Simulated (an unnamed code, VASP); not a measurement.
## One calculation of Pb, two programs

The input POSCAR:

```
Pb
1.0
    0.0000000000      2.4584086270      2.4584086270
    2.4584086270      0.0000000000      2.4584086270
    2.4584086270      2.4584086270      0.0000000000
Pb
1
Direct
    0.0000000000      0.0000000000      0.0000000000
```

INCAR.step1

```
SYSTEM = Pb
PREC = Accurate ; ENCUT = 520
EDIFF = 1E-5 ; ISMEAR = -1
SIGMA = 0.05 ; LREAL = .FALSE.
LASPH = .TRUE. ; NELM = 60
ALGO = Normal ; ISIF = 2
LWAVE = .TRUE. ; LCHARG = .FALSE.
NBANDS = 13 ; GGA = PE
```

File INCAR.step2:

```
SYSTEM = Pb
PREC = Accurate ; ENCUT = 520
EDIFF = 1E-6 ; ISMEAR = -1
SIGMA = 0.05 ; LREAL = .FALSE.
LASPH = .TRUE. ; NELM = 60
ALGO = Normal ; ISIF = 2
LWAVE = .FALSE. ; LCHARG = .FALSE.
GGA = PE ; LHFCALC = .TRUE.
HFSCREEN = 0.2079 ; PRECFOCK = Normal
NBANDS = 13 ; ISTART = 1
```

File KPOINTS:

```
Automatic mesh
0
G
  5 5 5
  0 0 0
```

input.yaml

```yaml
crystal:
  lattice:
    - [0.0, 2.458408627, 2.458408627]
    - [2.458408627, 0.0, 2.458408627]
    - [2.458408627, 2.458408627, 0.0]
  atoms:
    - { symbol: Pb, position: [0.0, 0.0, 0.0] }
hamiltonian:
  xc: hse06
  pseudopotentials: { kind: paw }
kpoints:
  mp_grid: { grid: [5, 5, 5] }
scf:
  occupations: { method: fermi_dirac, width: 0.05 }
output:
  forces: true
  stress: true
  eigenvalues: true
```

Alike in both runs: task single point; functional HSE06; k mesh 5 × 5 × 5; occupations fermi-dirac, width 0.05 eV; no spin polarisation.

```csv
,VASP,unnamed code
version,VASP 6.6.1,unnamed code
potentials or method,"VASP PAW PBE potentials, release 64 (Pb_d)",unnamed-code PAW
plane-wave cutoff (eV),520,420
valence electrons in the cell,14,14
```

|  | VASP | unnamed code | unnamed code less VASP |
| --- | --- | --- | --- |
| gap on the k mesh at the Fermi level (eV) | none | none | - |
| pressure (GPa) | 1.5 | 1.5 | +0.06 |

A gap of «none» marks a metal or a gap that the smearing closes. With one functional, cell and mesh, what is left measures potentials, basis and numerics.

The k mesh is coarse, so the values compare programs but aren't converged. Neither program's run includes spin-orbit coupling.

How long it took:

- unnamed code: 5.8 s of wall time on 2 threads of an AMD EPYC 9R14 (Zen 4), started by `dft run input.yaml --threads 2 --pin off --max-ram 5632MiB --backend cpu --events-out ev --progress --plain --runs-dir out`.

Each time is that of a single run on a host shared with other jobs, which can slow it. A run may also have computed things that aren't shown. The unnamed code was a development build.
